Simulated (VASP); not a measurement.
Write the native input for VASP 6.6.1 that does the following.

* Task: single point
* Functional: r2SCAN
* Potentials or basis: VASP PAW PBE potentials, release 64 (Zr_sv, Si, O)
* Cutoff: 660 eV
* k mesh: 5 × 5 × 5
* Occupations: methfessel-paxton, width 0.05 eV
* Spin: no spin polarisation
* Dipole correction: no
* Further INCAR settings: ALGO = Normal; EDIFF = 1e-06; NBANDS = 25

ZrSiO3:

```xyz
5
Lattice="3.5952 0.0000 0.0000 0.0000 3.5952 0.0000 0.0000 0.0000 3.5952" Properties=species:S:1:pos:R:3 pbc="T T T"
Zr    0.0000    0.0000    0.0000
Si    1.7976    1.7976    1.7976
O     1.7976    1.7976    0.0000
O     0.0000    1.7976    1.7976
O     1.7976    0.0000    1.7976
```

One way to write it, as run:

POSCAR

```
ZrSiO3
1.0
    3.5952233409      0.0000000000      0.0000000000
    0.0000000000      3.5952233409      0.0000000000
    0.0000000000      0.0000000000      3.5952233409
Zr Si O
1 1 3
Direct
    0.0000000000      0.0000000000      0.0000000000
    0.5000000000      0.5000000000      0.5000000000
    0.5000000000      0.5000000000      0.0000000000
    0.0000000000      0.5000000000      0.5000000000
    0.5000000000      0.0000000000      0.5000000000
```

INCAR.step1

```
PREC     = Accurate       # precision mode
ENCUT    = 660            # plane-wave cutoff, eV
ISMEAR   = 1              # smearing method
SIGMA    = 0.05           # smearing width, eV
LREAL    = F              # projectors in reciprocal space
LASPH    = T              # aspherical terms in the spheres
NELM     = 120            # most SCF steps
NBANDS   = 25             # bands
GGA      = PE             # functional
ALGO     = Normal         # electronic algorithm
EDIFF    = 1E-5           # SCF threshold, eV
LWAVE    = T              # write WAVECAR
LCHARG   = F              # write CHGCAR
GGA_COMPAT= F
```

INCAR.step2

```
PREC     = Accurate       # precision mode
ENCUT    = 660            # plane-wave cutoff, eV
EDIFF    = 1E-6           # SCF threshold, eV
ISMEAR   = 1              # smearing method
SIGMA    = 0.05           # smearing width, eV
LREAL    = F              # projectors in reciprocal space
LASPH    = T              # aspherical terms in the spheres
NELM     = 120            # most SCF steps
ALGO     = Normal         # electronic algorithm
ISIF     = 2              # what is computed and relaxed
LWAVE    = F              # write WAVECAR
LCHARG   = F              # write CHGCAR
METAGGA  = R2SCAN         # meta-GGA
LMIXTAU  = T            
NBANDS   = 25             # bands
ISTART   = 1            
GGA_COMPAT= F
```

KPOINTS

```
regular mesh
0
Gamma
  5 5 5
```

Potentials or basis: VASP PAW PBE potentials, release 64 (Zr_sv, Si, O).

The run is started by

```bash
$ cat potpaw_PBE.64/Zr_sv/POTCAR potpaw_PBE.64/Si/POTCAR potpaw_PBE.64/O/POTCAR > POTCAR
$ cp INCAR.step1 INCAR
$ mpirun -np 1 vasp_std > vasp.out
$ cp INCAR.step2 INCAR
$ mpirun -np 1 vasp_std > vasp.out
```

Results of the run:

```
Pressure               : 2.5 GPa
Band gap on the k mesh : zero (bands 17 and 18 overlap by 2.50 eV)
```

Caveat: the PAW data sets were made with another functional, which shifts forces and pressure a little.

Run time: 66 s on 1 thread of Intel Xeon 8481C, with other jobs on the host, peak memory 0.18 GiB.
